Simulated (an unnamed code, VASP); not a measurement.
# One calculation of GaCo, two programs

File INCAR:

```
SYSTEM = GaCo
PREC = Accurate ; ENCUT = 520
EDIFF = 1E-6 ; ISMEAR = 0
SIGMA = 0.1 ; LREAL = .FALSE.
LASPH = .TRUE. ; NELM = 150
ALGO = Normal ; ISIF = 2
LWAVE = .FALSE. ; LCHARG = .FALSE.
ISPIN = 2 ; MAGMOM = 0 0.12
LORBIT = 11 ; LMAXMIX = 4
GGA = PE ; NBANDS = 22
```

The input KPOINTS:

```
Automatic mesh
0
G
  20 20 20
  0 0 0
```

File POSCAR:

```
GaCo
1.0
    2.9745967909      0.0000000000      0.0000000000
    0.0000000000      2.9745967909      0.0000000000
    0.0000000000      0.0000000000      2.9745967909
Ga Co
1 1
Direct
    0.5000000000      0.5000000000      0.5000000000
    0.0000000000      0.0000000000      0.0000000000
```

Input for the unnamed code:

```yaml
crystal:
  lattice:
    - [2.9745967909, 0.0, 0.0]
    - [0.0, 2.9745967909, 0.0]
    - [0.0, 0.0, 2.9745967909]
  atoms:
    - { symbol: Ga, position: [0.5, 0.5, 0.5] }
    - { symbol: Co, position: [0.0, 0.0, 0.0], spin: 0.12 }
basis:
  ecutwfc: 420
kpoints:
  mp_grid: { grid: [20, 20, 20] }
hamiltonian:
  xc: pbe
scf:
  occupations: { method: gaussian, width: 0.1 }
output:
  forces: true
  stress: true
  eigenvalues: true
  populations: true
magnetization:
  spin_polarized: true
```

Alike in both runs: task single point; functional PBE; k mesh 20 × 20 × 20; occupations gaussian, width 0.1 eV; collinear spin.

|  | VASP | unnamed code |
| --- | --- | --- |
| version | VASP 6.6.1 | unnamed code |
| potentials or method | VASP PAW PBE potentials, release 64 (Ga_d, Co) | scalar-relativistic, plane waves, PAW |
| plane-wave cutoff (eV) | 520 | 420 |
| valence electrons in the cell | 22 | 30 |

```csv
,VASP,unnamed code,unnamed code less VASP
gap on the k mesh at the Fermi level (eV),none,none,-
pressure (GPa),-13.0,-13.2,-0.17
net moment per atom (μB),0.11,0.11,+0.003
size of the moment on the site where the two differ most (μB),0.25,0.27,+0.012
```

Site moments also hang on the region over which each program counts them. A gap of «none» marks a metal or a gap that the smearing closes. VASP's potentials hold 22 valence electrons a cell and the unnamed code's 30, so a difference there can come from the potentials and not from the codes.

Cost of the runs:

|  | unnamed code | VASP |
| --- | --- | --- |
| wall time | 25 s | not given |
| run on | 1 thread | 1 core |
| processor | Arm Neoverse V2 | Intel Xeon Platinum 8259CL (Skylake/Cascade Lake) |
| launch command | `dft run input.yaml --threads 1 --pin off --max-ram 2560MiB --backend cpu --events-out ev --progress --plain --runs-dir out` | `mpirun -np 1 vasp_std > vasp.out` |

Each run was timed once on a shared host, so it is rough. A run may also have computed things that aren't shown. The unnamed code was a development build. These times show the scale of the cost.
